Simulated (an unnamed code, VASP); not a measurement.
**One calculation of TiSO, two programs**

File POSCAR:

```
TiSO
1.0
    3.1667696418      0.0000000000      0.0000000000
   -1.5833848209      2.7425029577      0.0000000000
    0.0000000000      0.0000000000     29.5360470112
Ti O S
1 1 1
Direct
    0.0000000000      0.0000000000      0.3136102055
    0.3333333333      0.6666666667      0.3402049802
    0.6666666667      0.3333333333      0.2603220375
```

INCAR.step1

```
SYSTEM = TiSO
PREC = Accurate ; ENCUT = 520
EDIFF = 1E-5 ; ISMEAR = 0
SIGMA = 0.01 ; LREAL = .False.
LASPH = .True. ; NELM = 120
ALGO = Normal ; ISIF = 2
LWAVE = .True. ; LDIPOL = .True.
IDIPOL = 3 ; DIPOL = 0.5 0.5 0.305
GGA = PE ; NBANDS = 19
GGA_COMPAT = .False. ; NELMDL = -8
```

Contents of INCAR.step2:

```
SYSTEM = TiSO
PREC = Accurate ; ENCUT = 520
EDIFF = 1E-6 ; ISMEAR = 0
SIGMA = 0.01 ; LREAL = .False.
LASPH = .True. ; NELM = 120
ALGO = Normal ; ISIF = 2
LWAVE = .False. ; LCHARG = .True.
LDIPOL = .True. ; IDIPOL = 3
DIPOL = 0.5 0.5 0.305 ; GGA = PE
LHFCALC = .True. ; AEXX = 0.4
HFSCREEN = 0.1 ; PRECFOCK = Normal
LELF = .True. ; LVHAR = .True.
LVACPOTAV = .True. ; ISTART = 1
NBANDS = 19 ; GGA_COMPAT = .False.
```

KPOINTS

```
regular mesh
0
Gamma
  6 6 1
  0 0 0
```

Input for the unnamed code:

```yaml
crystal:
  lattice:
    - [3.1667696418, 0.0, 0.0]
    - [-1.5833848209, 2.7425029577, 0.0]
    - [0.0, 0.0, 29.5360470112]
  atoms:
    - { symbol: Ti, position: [0.0, 0.0, 0.3136102055] }
    - { symbol: O, position: [0.3333333333, 0.6666666667, 0.3402049802] }
    - { symbol: S, position: [0.6666666667, 0.3333333333, 0.2603220375] }
  periodic: [true, true, false]
kpoints:
  mp_grid: { grid: [6, 6, 1] }
hamiltonian:
  xc: { exchange: pbe, correlation: pbe, exx: { coeff: 0.4, omega: 0.1 } }
scf:
  occupations: { method: fixed }
  n_extra_bands: 4
output:
  forces: true
  stress: true
  eigenvalues: true
```

Alike in both runs: task single point; functional PBE-based screened hybrid with a share of 0.4 of exact exchange and HFSCREEN = 0.1; k mesh 6 × 6 × 1; no spin polarisation.

|  | VASP | unnamed code |
| --- | --- | --- |
| version | VASP 6.6.1 | unnamed code |
| potentials or method | VASP PAW PBE potentials, release 64 (Ti_sv, O, S) | plane waves |
| plane-wave cutoff (eV) | 520 | 420 |
| occupations | gaussian, width 0.01 eV | fixed |
| valence electrons in the cell | 24 | 24 |

```csv
,VASP,unnamed code,unnamed code less VASP
gap on the k mesh at the Fermi level (eV),2.57,2.57,-0.002
rms of the force components (eV/Å),0.282,0.274,-0.0079
```

VASP's potentials were made for PBE, not for PBE-based screened hybrid. Atom by atom the forces differ by 0.017 eV/Å (rms over components). The unnamed code's warnings: stress exchange threshold loose, stress scf threshold loose.

Cost of the runs:

|  | unnamed code | VASP |
| --- | --- | --- |
| wall time | 108 s | not given |
| run on | 4 threads | 1 core |
| processor | Arm Neoverse N1 | Intel Xeon Platinum 8259CL (Skylake/Cascade Lake) |
| launch command | `dft run input.yaml --threads 4 --pin off --max-ram 4608MiB --backend cpu --events-out ev --progress --plain --runs-dir out` | `mpirun -np 1 vasp_std > vasp.out` |

Each run was timed once on a shared host, so it is rough. A run may also have computed things that aren't shown. The unnamed code was a development build. These times show the scale of the cost.
